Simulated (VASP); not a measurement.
Input of a VASP 6.6.1 run:

The input INCAR:

```
PREC     = Accurate       # precision mode
ENCUT    = 840            # plane-wave cutoff, eV
EDIFF    = 1E-6           # SCF threshold, eV
ISMEAR   = 0              # smearing method
SIGMA    = 0.01           # smearing width, eV
LREAL    = False          # projectors in reciprocal space
LASPH    = True           # aspherical terms in the spheres
NELM     = 120            # most SCF steps
ALGO     = Normal         # electronic algorithm
ISIF     = 2              # what is computed and relaxed
LWAVE    = False          # write WAVECAR
LCHARG   = False          # write CHGCAR
GGA      = PE             # functional
NBANDS   = 15             # bands
GGA_COMPAT= False
```

The input KPOINTS:

```
regular mesh
0
Gamma
  8 8 8
```

The input POSCAR:

```
MgO
1.0
    0.0000000000      2.0727558066      2.0727558066
    2.0727558066      0.0000000000      2.0727558066
    2.0727558066      2.0727558066      0.0000000000
Mg O
1 1
Direct
    0.0000000000      0.0000000000      0.0000000000
    0.5000000000      0.5000000000      0.5000000000
```

Potentials or basis: VASP PAW PBE potentials, release 64 (Mg_sv, O).

Run with:

```bash
$ cat potpaw_PBE.64/Mg_sv/POTCAR potpaw_PBE.64/O/POTCAR > POTCAR
$ mpirun -np 1 vasp_std > vasp.out
```

Task: Estimate the band gap on the k mesh.

Result: 5.22 eV.

Task: What does it give for the pressure?

Result: 13.7 GPa.

Caveat: the cell stands under pressure. A hybrid or GW would open this gap; PBE tends to underestimate it.

Run time: the PBE single point behind this (2 atoms in its input) needed 9.4 s (wall time) on one MPI rank of AMD EPYC 9R45 (Zen 5). The host was shared with other jobs, which can slow a run.
